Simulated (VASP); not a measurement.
# TiSi in VASP: single point with PBEsol

Aim: the single point of TiSi with PBEsol.

Everything below comes from runs of VASP 6.6.1. Logs are shortened: lines on timing, memory, paths and dates and some standing lists are left out, and cuts for length are marked.

### Step 1. The cell of the first run

The typed cell holds 4 atoms: a = 3.605 Å, b = 3.793 Å, c = 4.133 Å, α = 90.00°, β = 90.00°, γ = 90.00°.

### Step 2. Single point, PBEsol

Contents of INCAR:

```
SYSTEM = TiSi
  ALGO = Normal
  EDIFF = 1E-6
  ENCUT = 500
  GGA = PS
  GGA_COMPAT = .FALSE.
  ISIF = 2
  ISMEAR = 0
  LASPH = .TRUE.
  LCHARG = .TRUE.
  LELF = .TRUE.
  LREAL = .FALSE.
  LVHAR = .TRUE.
  LWAVE = .FALSE.
  NBANDS = 24
  NELM = 120
  PREC = Accurate
  SIGMA = 0.15
```

Contents of KPOINTS:

```
k-points
0
G
  10 10 8
  0 0 0
```

Contents of POSCAR:

```
TiSi
1.0
   -3.6053394504      0.0000000000      0.0000000000
    0.0000000000      0.0000000000      3.7927044821
    0.0000000000      4.1325752560      0.0000000000
Ti Si
2 2
Direct
    0.0000688559     -0.0000395197      0.5001470717
    0.4999502365      0.0000496527      0.0002252464
    0.5000853076      0.4999704096      0.4999950636
    0.9998956000      0.5000194573     -0.0003673818
```

Potentials or basis: VASP PAW PBE potentials, release 64 (Ti_sv, Si).

Started as:

```bash
> cat potpaw_PBE.64/Ti_sv/POTCAR potpaw_PBE.64/Si/POTCAR > POTCAR
> mpirun -np 1 vasp_std > vasp.out
```

OUTCAR:

```text
SYSTEM = TiSi
   EDIFF = 1E-6
   ENCUT = 500
   GGA = PS
   ISIF = 2
   ISMEAR = 0
   LASPH = .TRUE.
   LREAL = .FALSE.
   NELM = 120
   PREC = Accurate

 ion  position               nearest neighbor table
   1  0.000  1.000  0.500-   3 2.62   3 2.62   3 2.62   3 2.62   2 2.74   2 2.74   2 2.74   2 2.74
                             4 2.80   4 2.80   4 2.81   4 2.81
   2  0.500  0.000  0.000-   4 2.62   4 2.62   4 2.62   4 2.62   1 2.74   1 2.74   1 2.74   1 2.74
                             3 2.80   3 2.80   3 2.81   3 2.81
   3  0.500  0.500  0.500-   1 2.62   1 2.62   1 2.62   1 2.62   4 2.74   4 2.74   4 2.74   4 2.74
                             2 2.80   2 2.80   2 2.81   2 2.81
   4  1.000  0.500  1.000-   2 2.62   2 2.62   2 2.62   2 2.62   3 2.74   3 2.74   3 2.74   3 2.74
                             1 2.80   1 2.80   1 2.81   1 2.81

  LATTYP: Found a simple orthorhombic cell.
 ALAT       =     3.6053394504
 B/A-ratio  =     1.0519687631
 C/A-ratio  =     1.1462374938

  Lattice vectors:

 A1 = (  -3.6053394504,   0.0000000000,   0.0000000000)
 A2 = (   0.0000000000,   0.0000000000,   3.7927044821)
 A3 = (   0.0000000000,   4.1325752560,   0.0000000000)

Analysis of symmetry for initial positions (statically):
=====================================================================
 Subroutine PRICEL returns:
 Original cell was already a primitive cell.

 Routine SETGRP: Setting up the symmetry group for a
 simple orthorhombic supercell.

 Subroutine GETGRP returns: Found  1 space group operations
 (whereof  1 operations were pure point group operations)
 out of a pool of  8 trial point group operations.

The static configuration has the point symmetry C_1 .

Analysis of symmetry for dynamics (positions and initial velocities):
=====================================================================
 Subroutine PRICEL returns:
 Original cell was already a primitive cell.

 Routine SETGRP: Setting up the symmetry group for a
 simple orthorhombic supercell.

 Subroutine GETGRP returns: Found  1 space group operations
 (whereof  1 operations were pure point group operations)
 out of a pool of  8 trial point group operations.

The dynamic configuration has the point symmetry C_1 .

 Subroutine INISYM returns: Found  1 space group operations
 (whereof  1 operations are pure point group operations),
 and found     1 'primitive' translations

----------------------------------------------------------------------------------------

                                     Primitive cell

  volume of cell :      56.5088

  direct lattice vectors                    reciprocal lattice vectors
    -3.605339450  0.000000000  0.000000000    -0.277366393  0.000000000  0.000000000
     0.000000000  0.000000000  3.792704482     0.000000000  0.000000000  0.263664096
     0.000000000  4.132575256  0.000000000     0.000000000  0.241979864  0.000000000

  length of vectors
     3.605339450  3.792704482  4.132575256     0.277366393  0.263664096  0.241979864

  position of ions in fractional coordinates (direct lattice)
     0.000068856  0.999960480  0.500147072
     0.499950236  0.000049653  0.000225246
     0.500085308  0.499970410  0.499995064
     0.999895600  0.500019457  0.999632618

  ion indices of the primitive-cell ions
   primitive index   ion index
                 1           1
                 2           2
                 3           3
                 4           4

----------------------------------------------------------------------------------------

 KPOINTS: k-points

Automatic generation of k-mesh.
 Grid dimensions read from file:
 generate k-points for:   10   10    8

 Generating k-lattice:

  Cartesian coordinates                     Fractional coordinates (reciprocal lattice)
    -0.027736639  0.000000000  0.000000000     0.100000000  0.000000000  0.000000000
     0.000000000  0.000000000  0.026366410     0.000000000  0.100000000  0.000000000
     0.000000000  0.030247483  0.000000000     0.000000000  0.000000000  0.125000000

  Length of vectors
     0.027736639  0.026366410  0.030247483

  Shift w.r.t. Gamma in fractional coordinates (k-lattice)
     0.000000000  0.000000000  0.000000000

 Subroutine IBZKPT returns following result:
 ===========================================

 Found    404 irreducible k-points:

 Following reciprocal coordinates:
            Coordinates               Weight
  0.000000  0.000000  0.000000      1.000000
  0.100000  0.000000  0.000000      2.000000
  0.200000  0.000000  0.000000      2.000000
  0.300000  0.000000  0.000000      2.000000
  0.400000  0.000000  0.000000      2.000000
  0.500000  0.000000  0.000000      1.000000
[... 16 lines left out ...]
  0.300000 -0.200000  0.000000      2.000000
  0.400000  0.200000  0.000000      2.000000
 [... further k-points ...]
   k-points           NKPTS =    404   k-points in BZ     NKDIM =    404   number of bands    NBANDS=     24
   number of dos      NEDOS =    301   number of ions     NIONS =      4
   total plane-waves  NPLWV =  23520
   dimension x,y,z NGX =    28 NGY =   28 NGZ =   30
   dimension x,y,z NGXF=    56 NGYF=   56 NGZF=   60
   ions per type =               2   2
   NGX,Y,Z   is equivalent  to a cutoff of  12.91, 12.27, 12.07 a.u.
   NGXF,Y,Z  is equivalent  to a cutoff of  25.82, 24.55, 24.14 a.u.
 SYSTEM =  TiSi
   PREC   = accura    normal or accurate (medium, high low for compatibility)
   ISTART =      0    job   : 0-new  1-cont  2-samecut
   ICHARG =      2    charge: 1-file 2-atom 10-const
   ISPIN  =      1    spin polarized calculation?
   LNONCOLLINEAR =      F non collinear calculations
   LSORBIT =      F    spin-orbit coupling
   LASPH  =      T    aspherical Exc in radial PAW
   ENCUT  =  500.0 eV  36.75 Ry    6.06 a.u.   6.57  6.91  7.53*2*pi/ulx,y,z
   NELM   =    120;   NELMIN=  2; NELMDL= -5     # of ELM steps
   EDIFF  = 0.1E-05   stopping-criterion for ELM
   LREAL  =      F    real-space projection
   EDIFFG = 0.1E-04   stopping-criterion for IOM
   NSW    =      0    number of steps for IOM
   IBRION =     -1    ionic relax: 0-MD 1-quasi-New 2-CG
   NFREE  =      0    steps in history (QN), initial steepest desc. (CG)
   ISIF   =      2    stress and relaxation
   ISYM   =      2    0-nonsym 1-usesym 2-fastsym
   POTIM  = 0.5000    time-step for ionic-motion
   TEBEG  =    0.0;   TEEND  =   0.0 temperature during run
   PSTRESS=    0.0 pullay stress
   NELECT =      32.0000    total number of electrons
   NUPDOWN=      -1.0000    fix difference up-down
   EMIN   =  10.00;   EMAX   =-10.00  energy-range for DOS
   EFERMI =   0.00;   METHOD = LEGACY
   ISMEAR =     0;   SIGMA  =   0.15  broadening in eV -4-tet -1-fermi 0-gaus
   EFERMI_NEDOS =   21; number of points for ismear=-14 and -15
   IALGO  =     38    algorithm
   IMIX   =      4    mixing-type and parameters
     AMIX     =   0.40;   BMIX     =  1.00
     AMIX_MAG =   1.60;   BMIX_MAG =  1.00
  volume/ion in A,a.u.               =      14.13        95.34
  Fermi-wavevector in a.u.,A,eV,Ry     =   1.354418  2.559480 24.959197  1.834449
  Thomas-Fermi vector in A             =   2.481592
   LORBIT       =      0    0 simple, 1 ext, 2 COOP (PROOUT), +10 PAW based schemes
   GGA     = PS    functional components
   LHFCALC =     F    Hartree Fock is set to
   AEXX    =    0.0000 exact exchange contribution
   IVDW    =     0    specifies the selected vdW correction
   LEPSILON=     F    determine dielectric tensor
   LRPA    =     F    only Hartree local field effects (RPA)
 non-spin polarized calculation
 Gauss-broadening in eV      SIGMA  =   0.15
  energy-cutoff  :      500.00
  volume of cell :       56.51
 maximum number of plane-waves:      1450
 NGX is ok and might be reduce to    28

 number of electron      32.0000015 magnetization

 Free energy of the ion-electron system (eV)
  ---------------------------------------------------
  ext. energy  EPLUGINS =         0.00000000
  ---------------------------------------------------
  free energy    TOTEN  =       -30.66631083 eV

  energy without entropy =      -30.64069981  energy(sigma->0) =      -30.65350532

 E-fermi :  10.5075     XC(G=0): -11.9965

 val. band max:       10.4897254917   @ k =   0.0000   0.3000   0.0000
 cond. band min:      10.5086251597   @ k =   0.2000   0.2000   0.2500
 fundamental gap:      0.0188996680
 Fermi energy:        10.5075369604

 k-point     1 :       0.0000    0.0000    0.0000
  band No.  band energies     occupation
      1     -45.9242      2.00000
      2     -45.7580      2.00000
      3     -22.5062      2.00000
      4     -22.4490      2.00000
      5     -22.4306      2.00000
      6     -22.2884      2.00000
[... 16 lines left out ...]
     23      13.7355      0.00000
     24      14.9387      0.00000

 k-point     2 :       0.1000    0.0000    0.0000
  band No.  band energies     occupation
      1     -45.9199      2.00000
      2     -45.7618      2.00000
      3     -22.4908      2.00000
      4     -22.4446      2.00000
      5     -22.4249      2.00000
      6     -22.2919      2.00000
[... 16 lines left out ...]
     23      14.1391      0.00000
     24      14.7229      0.00000

 k-point     3 :       0.2000    0.0000    0.0000
  band No.  band energies     occupation
      1     -45.9074      2.00000
      2     -45.7730      2.00000
      3     -22.4460      2.00000
      4     -22.4319      2.00000
      5     -22.4070      2.00000
      6     -22.3020      2.00000
[... 16 lines left out ...]
     23      14.2814      0.00000
     24      14.7356      0.00000
[... 514 lines left out ...]
 k-point    23 :       0.3000   -0.2000    0.0000
  band No.  band energies     occupation
      1     -45.8876      2.00000
      2     -45.7900      2.00000
      3     -22.4271      2.00000
      4     -22.3743      2.00000
      5     -22.3728      2.00000
      6     -22.3286      2.00000
[... 16 lines left out ...]
     23      13.9116      0.00000
     24      14.6483      0.00000

 k-point    24 :       0.4000    0.2000    0.0000
  band No.  band energies     occupation
      1     -45.8638      2.00000
      2     -45.8125      2.00000
      3     -22.4022      2.00000
      4     -22.3506      2.00000
      5     -22.3239      2.00000
      6     -22.2856      2.00000
[... 16 lines left out ...]
     23      13.7651      0.00000
     24      14.1525      0.00000

 [... further k-points ...]

------------------------ aborting loop because EDIFF is reached ----------------------------------------

  FORCE on cell =-STRESS in cart. coord.  units (eV):
  Direction    XX          YY          ZZ          XY          YZ          ZX
  --------------------------------------------------------------------------------------
  -------------------------------------------------------------------------------------
  Total        0.1167485     -0.1349102      0.0340719     -0.0000063     -0.0000165      0.0000024
  in kB        3.3101368     -3.8250718      0.9660295     -0.0001782     -0.0004689      0.0000678
  external PRESSURE =       0.1503648 kB  Pullay stress =       0.0000000 kB

 VOLUME and BASIS-vectors are now :
 -----------------------------------------------------------------------------
  energy-cutoff  :      500.00
  volume of cell :       56.51
      direct lattice vectors                 reciprocal lattice vectors
    -3.605339450  0.000000000  0.000000000    -0.277366393  0.000000000  0.000000000
     0.000000000  0.000000000  3.792704482     0.000000000  0.000000000  0.263664096
     0.000000000  4.132575256  0.000000000     0.000000000  0.241979864  0.000000000

 POSITION                                       TOTAL-FORCE (eV/Angst)
 -----------------------------------------------------------------------------------
     -0.00025      2.06690      3.79255         0.002228     -0.001316      0.002569
     -1.80249      0.00093      0.00019        -0.001365     -0.002668     -0.003224
     -1.80298      2.06627      1.89624         0.001511     -0.001140      0.000713
     -3.60496      4.13106      1.89643        -0.002374      0.005123     -0.000058
 -----------------------------------------------------------------------------------
    total drift:                               -0.000001     -0.000010      0.000000

  FREE ENERGIE OF THE ION-ELECTRON SYSTEM (eV)
  ---------------------------------------------------
  free  energy   TOTEN  =       -30.6663108297 eV

  energy  without entropy=      -30.6406998140  energy(sigma->0) =      -30.65350532
```

Run time: 5.3 min. Hardware: 1 thread of Oxide Virtual Turin-like, shared host; peak memory 0.47 GiB.

What came out:

```
Free energy            : -30.6663 eV
Pressure               : 0.0 GPa
Largest force          : 0.006 eV/Å
Band gap on the k mesh : zero (bands 16 and 17 overlap by 1.78 eV)
```

Forces on the atoms (eV/Å):
```
Ti   0.002 -0.001  0.003
Ti  -0.001 -0.003 -0.003
Si   0.002 -0.001  0.001
Si  -0.002  0.005  0.000
```

Stress tensor (GPa, compression positive):
```
 0.33  0.00  0.00
 0.00 -0.38  0.00
 0.00  0.00  0.10
```

Levels at points of the mesh, in eV from the Fermi level:
```csv
k point,band 14,band 15,band 16,band 17,band 18,band 19
"(0.00, 0.00, 0.00)",-1.69,-1.38,-1.26,-0.99,-0.45,1.75
"(0.50, 0.00, 0.00)",-2.37,-2.22,-2.21,0.56,0.56,1.90
"(0.00, 0.50, 0.00)",-2.90,-0.96,0.45,0.73,1.70,2.18
"(0.50, 0.50, 0.00)",-2.59,-0.29,-0.29,0.04,0.04,1.26
"(0.00, 0.00, 0.50)",-1.96,-0.86,-0.86,0.55,0.55,0.67
"(0.50, 0.00, 0.50)",-3.06,-0.87,-0.87,1.66,1.66,2.45
"(0.00, 0.50, 0.50)",-1.94,0.78,0.78,0.83,0.83,1.35
"(0.50, 0.50, 0.50)",-2.64,-1.79,-1.79,1.34,1.34,1.82
```

Caveat: the PAW data sets were made with another functional, which shifts forces and pressure a little.
